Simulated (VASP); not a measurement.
# Cd4S3 (Pm-3m) in VASP: single point with PBE

Aim: the single point of Cd4S3 with PBE.

All numbers are computed with VASP 6.6.1; they aren't measurements. Logs are shortened: lines on timing, memory, paths and dates and some standing lists are left out, and cuts for length are marked.

**1. The cell of the first run**

Symmetry: Pm-3m, No. 221, cubic system. The conventional cell has a = 5.557 Å, b = 5.557 Å, c = 5.557 Å, α = 90.00°, β = 90.00°, γ = 90.00°. Within 3.7 Å of Cd (site symmetry m-3m) lie 6 Cd at 2.78 Å. Within 3.7 Å of Cd (site symmetry 4/mmm) lie 2 Cd at 2.78 Å and 4 S at 2.78 Å. S (site symmetry 4/mmm) has 4 Cd at 2.78 Å within 3.7 Å.

The cell was generated, and may not be a known phase.

**2. Single point, PBE**

INCAR

```
  PREC = Accurate
  ENCUT = 500
  EDIFF = 1E-6
  ISMEAR = 0
  SIGMA = 0.2
  LREAL = False
  LASPH = True
  NELM = 120
  ALGO = Normal
  ISIF = 2
  LWAVE = False
  LCHARG = False
  GGA = PE
  NBANDS = 42
  GGA_COMPAT = False
```

KPOINTS

```
regular mesh
0
Gamma
  3 3 3
```

POSCAR

```
Cd4S3
1.0
    5.5569495053      0.0000000000      0.0000000000
    0.0000000000      5.5569495053      0.0000000000
    0.0000000000      0.0000000000      5.5569495053
Cd S
4 3
Direct
    0.5000000000      0.5000000000      0.5000000000
    0.0000000000      0.5000000000      0.5000000000
    0.5000000000      0.0000000000      0.5000000000
    0.5000000000      0.5000000000      0.0000000000
    0.5000000000      0.0000000000      0.0000000000
    0.0000000000      0.5000000000      0.0000000000
    0.0000000000      0.0000000000      0.5000000000
```

Potentials or basis: VASP PAW PBE potentials, release 64 (Cd, S).

The run is started by

```console
$ cat potpaw_PBE.64/Cd/POTCAR potpaw_PBE.64/S/POTCAR > POTCAR
$ mpirun -np 1 vasp_std > vasp.out
```

OUTCAR:

```text
PREC = Accurate
   ENCUT = 500
   EDIFF = 1E-6
   ISMEAR = 0
   LREAL = False
   LASPH = True
   NELM = 120
   ISIF = 2
   GGA = PE

 ion  position               nearest neighbor table
   1  0.500  0.500  0.500-   2 2.78   3 2.78   4 2.78   4 2.78   3 2.78   2 2.78
   2  0.000  0.500  0.500-   1 2.78   6 2.78   7 2.78   6 2.78   7 2.78   1 2.78
   3  0.500  0.000  0.500-   1 2.78   5 2.78   7 2.78   5 2.78   1 2.78   7 2.78
   4  0.500  0.500  0.000-   1 2.78   5 2.78   6 2.78   1 2.78   5 2.78   6 2.78
   5  0.500  0.000  0.000-   3 2.78   4 2.78   3 2.78   4 2.78
   6  0.000  0.500  0.000-   2 2.78   4 2.78   2 2.78   4 2.78
   7  0.000  0.000  0.500-   2 2.78   3 2.78   2 2.78   3 2.78

  LATTYP: Found a simple cubic cell.
 ALAT       =     5.5569495053

  Lattice vectors:

 A1 = (   5.5569495053,   0.0000000000,   0.0000000000)
 A2 = (   0.0000000000,   5.5569495053,   0.0000000000)
 A3 = (   0.0000000000,   0.0000000000,   5.5569495053)

Analysis of symmetry for initial positions (statically):
=====================================================================
 Subroutine PRICEL returns:
 Original cell was already a primitive cell.

 Routine SETGRP: Setting up the symmetry group for a
 simple cubic supercell.

 Subroutine GETGRP returns: Found 48 space group operations
 (whereof 48 operations were pure point group operations)
 out of a pool of 48 trial point group operations.

The static configuration has the point symmetry O_h .

Analysis of symmetry for dynamics (positions and initial velocities):
=====================================================================
 Subroutine PRICEL returns:
 Original cell was already a primitive cell.

 Routine SETGRP: Setting up the symmetry group for a
 simple cubic supercell.

 Subroutine GETGRP returns: Found 48 space group operations
 (whereof 48 operations were pure point group operations)
 out of a pool of 48 trial point group operations.

The dynamic configuration has the point symmetry O_h .

 Subroutine INISYM returns: Found 48 space group operations
 (whereof 48 operations are pure point group operations),
 and found     1 'primitive' translations

----------------------------------------------------------------------------------------

                                     Primitive cell

  volume of cell :     171.5969

  direct lattice vectors                    reciprocal lattice vectors
     5.556949505  0.000000000  0.000000000     0.179954847  0.000000000  0.000000000
     0.000000000  5.556949505  0.000000000     0.000000000  0.179954847  0.000000000
     0.000000000  0.000000000  5.556949505     0.000000000  0.000000000  0.179954847

  length of vectors
     5.556949505  5.556949505  5.556949505     0.179954847  0.179954847  0.179954847

  position of ions in fractional coordinates (direct lattice)
     0.500000000  0.500000000  0.500000000
     0.000000000  0.500000000  0.500000000
     0.500000000  0.000000000  0.500000000
     0.500000000  0.500000000  0.000000000
     0.500000000  0.000000000  0.000000000
     0.000000000  0.500000000  0.000000000
     0.000000000  0.000000000  0.500000000

  ion indices of the primitive-cell ions
   primitive index   ion index
                 1           1
                 2           2
                 3           3
                 4           4
                 5           5
                 6           6
                 7           7

----------------------------------------------------------------------------------------

 KPOINTS: regular mesh

Automatic generation of k-mesh.
 Grid dimensions read from file:
 generate k-points for:    3    3    3

 Generating k-lattice:

  Cartesian coordinates                     Fractional coordinates (reciprocal lattice)
     0.059984949  0.000000000  0.000000000     0.333333333  0.000000000  0.000000000
     0.000000000  0.059984949  0.000000000     0.000000000  0.333333333  0.000000000
     0.000000000  0.000000000  0.059984949     0.000000000  0.000000000  0.333333333

  Length of vectors
     0.059984949  0.059984949  0.059984949

  Shift w.r.t. Gamma in fractional coordinates (k-lattice)
     0.000000000  0.000000000  0.000000000

 Subroutine IBZKPT returns following result:
 ===========================================

 Found      4 irreducible k-points:

 Following reciprocal coordinates:
            Coordinates               Weight
  0.000000  0.000000  0.000000      1.000000
  0.333333  0.000000  0.000000      6.000000
  0.333333  0.333333  0.000000     12.000000
  0.333333  0.333333  0.333333      8.000000
   k-points           NKPTS =      4   k-points in BZ     NKDIM =      4   number of bands    NBANDS=     42
   number of dos      NEDOS =    301   number of ions     NIONS =      7
   total plane-waves  NPLWV =  74088
   dimension x,y,z NGX =    42 NGY =   42 NGZ =   42
   dimension x,y,z NGXF=    84 NGYF=   84 NGZF=   84
   ions per type =               4   3
   NGX,Y,Z   is equivalent  to a cutoff of  12.57, 12.57, 12.57 a.u.
   NGXF,Y,Z  is equivalent  to a cutoff of  25.13, 25.13, 25.13 a.u.
 SYSTEM =  unknown system
   PREC   = accura    normal or accurate (medium, high low for compatibility)
   ISTART =      0    job   : 0-new  1-cont  2-samecut
   ICHARG =      2    charge: 1-file 2-atom 10-const
   ISPIN  =      1    spin polarized calculation?
   LNONCOLLINEAR =      F non collinear calculations
   LSORBIT =      F    spin-orbit coupling
   LASPH  =      T    aspherical Exc in radial PAW
   ENCUT  =  500.0 eV  36.75 Ry    6.06 a.u.  10.13 10.13 10.13*2*pi/ulx,y,z
   NELM   =    120;   NELMIN=  2; NELMDL= -5     # of ELM steps
   EDIFF  = 0.1E-05   stopping-criterion for ELM
   LREAL  =      F    real-space projection
   EDIFFG = 0.1E-04   stopping-criterion for IOM
   NSW    =      0    number of steps for IOM
   IBRION =     -1    ionic relax: 0-MD 1-quasi-New 2-CG
   NFREE  =      0    steps in history (QN), initial steepest desc. (CG)
   ISIF   =      2    stress and relaxation
   ISYM   =      2    0-nonsym 1-usesym 2-fastsym
   POTIM  = 0.5000    time-step for ionic-motion
   TEBEG  =    0.0;   TEEND  =   0.0 temperature during run
   PSTRESS=    0.0 pullay stress
   NELECT =      66.0000    total number of electrons
   NUPDOWN=      -1.0000    fix difference up-down
   EMIN   =  10.00;   EMAX   =-10.00  energy-range for DOS
   EFERMI =   0.00;   METHOD = LEGACY
   ISMEAR =     0;   SIGMA  =   0.20  broadening in eV -4-tet -1-fermi 0-gaus
   EFERMI_NEDOS =   21; number of points for ismear=-14 and -15
   IALGO  =     38    algorithm
   IMIX   =      4    mixing-type and parameters
     AMIX     =   0.40;   BMIX     =  1.00
     AMIX_MAG =   1.60;   BMIX_MAG =  1.00
  volume/ion in A,a.u.               =      24.51       165.43
  Fermi-wavevector in a.u.,A,eV,Ry     =   1.190565  2.249841 19.285503  1.417444
  Thomas-Fermi vector in A             =   2.326647
   LORBIT       =      0    0 simple, 1 ext, 2 COOP (PROOUT), +10 PAW based schemes
   GGA     = PE    functional components
   LHFCALC =     F    Hartree Fock is set to
   AEXX    =    0.0000 exact exchange contribution
   IVDW    =     0    specifies the selected vdW correction
   LEPSILON=     F    determine dielectric tensor
   LRPA    =     F    only Hartree local field effects (RPA)
 non-spin polarized calculation
 Gauss-broadening in eV      SIGMA  =   0.20
  energy-cutoff  :      500.00
  volume of cell :      171.60
 maximum number of plane-waves:      4385
 NGX is ok and might be reduce to    42

 number of electron      66.0000045 magnetization

 Free energy of the ion-electron system (eV)
  ---------------------------------------------------
  ext. energy  EPLUGINS =         0.00000000
  ---------------------------------------------------
  free energy    TOTEN  =       -14.21153491 eV

  energy without entropy =      -14.10997723  energy(sigma->0) =      -14.16075607

 E-fermi :   1.7054     XC(G=0):  -9.5513

 val. band max:        1.6914628044   @ k =   0.0000   0.0000   0.0000
 cond. band min:       2.1710392449   @ k =   0.3333   0.3333   0.0000
 fundamental gap:      0.4795764405
 Fermi energy:         1.7053691685

 k-point     1 :       0.0000    0.0000    0.0000
  band No.  band energies     occupation
      1     -10.4493      2.00000
      2      -9.9096      2.00000
      3      -9.9096      2.00000
      4      -8.3820      2.00000
      5      -8.3820      2.00000
      6      -7.8696      2.00000
[... 34 lines left out ...]
     41       8.0960      0.00000
     42       8.0960      0.00000

 k-point     2 :       0.3333    0.0000    0.0000
  band No.  band energies     occupation
      1     -10.2528      2.00000
      2      -9.9827      2.00000
      3      -9.7754      2.00000
      4      -8.3809      2.00000
      5      -8.1781      2.00000
      6      -7.8665      2.00000
[... 34 lines left out ...]
     41       8.9403      0.00000
     42       9.0995      0.00000

 k-point     3 :       0.3333    0.3333    0.0000
  band No.  band energies     occupation
      1     -10.0806      2.00000
      2      -9.9098      2.00000
      3      -9.7551      2.00000
      4      -8.2924      2.00000
      5      -7.9825      2.00000
      6      -7.7716      2.00000
[... 34 lines left out ...]
     41       8.2776      0.00000
     42       8.9502      0.00000

 k-point     4 :       0.3333    0.3333    0.3333
  band No.  band energies     occupation
      1      -9.9239      2.00000
      2      -9.7733      2.00000
      3      -9.7733      2.00000
      4      -7.9797      2.00000
      5      -7.9797      2.00000
      6      -7.6548      2.00000
[... 34 lines left out ...]
     41       7.1943      0.00000
     42       8.4177      0.00000

------------------------ aborting loop because EDIFF is reached ----------------------------------------

  FORCE on cell =-STRESS in cart. coord.  units (eV):
  Direction    XX          YY          ZZ          XY          YZ          ZX
  --------------------------------------------------------------------------------------
  -------------------------------------------------------------------------------------
  Total        0.1893312      0.1893312      0.1893312      0.0000000      0.0000000     -0.0000000
  in kB        1.7677604      1.7677604      1.7677604      0.0000000      0.0000000     -0.0000000
  external PRESSURE =       1.7677604 kB  Pullay stress =       0.0000000 kB

 VOLUME and BASIS-vectors are now :
 -----------------------------------------------------------------------------
  energy-cutoff  :      500.00
  volume of cell :      171.60
      direct lattice vectors                 reciprocal lattice vectors
     5.556949505  0.000000000  0.000000000     0.179954847  0.000000000  0.000000000
     0.000000000  5.556949505  0.000000000     0.000000000  0.179954847  0.000000000
     0.000000000  0.000000000  5.556949505     0.000000000  0.000000000  0.179954847

 POSITION                                       TOTAL-FORCE (eV/Angst)
 -----------------------------------------------------------------------------------
      2.77847      2.77847      2.77847         0.000000      0.000000      0.000000
      0.00000      2.77847      2.77847         0.000000      0.000000      0.000000
      2.77847      0.00000      2.77847         0.000000      0.000000      0.000000
      2.77847      2.77847      0.00000         0.000000      0.000000      0.000000
      2.77847      0.00000      0.00000         0.000000      0.000000      0.000000
      0.00000      2.77847      0.00000         0.000000      0.000000      0.000000
      0.00000      0.00000      2.77847         0.000000      0.000000      0.000000
 -----------------------------------------------------------------------------------
    total drift:                                0.000000     -0.000000     -0.000000

  FREE ENERGIE OF THE ION-ELECTRON SYSTEM (eV)
  ---------------------------------------------------
  free  energy   TOTEN  =       -14.2115349129 eV

  energy  without entropy=      -14.1099772296  energy(sigma->0) =      -14.16075607
```

Run time: 58 s. Hardware: 1 thread of Intel Xeon (Emerald Rapids), shared host; peak memory 0.24 GiB.

Results:

* Free energy: -14.2115 eV
* Pressure: 0.2 GPa
* Band gap on the k mesh: zero (bands 33 and 34 overlap by 0.06 eV)

Caveat: the k points lie up to 0.38 Å⁻¹ apart; semilocal functionals underestimate gaps, and a narrow one can read as zero.

The gap in the log of VASP goes by the Fermi energy; the results here count the filled bands.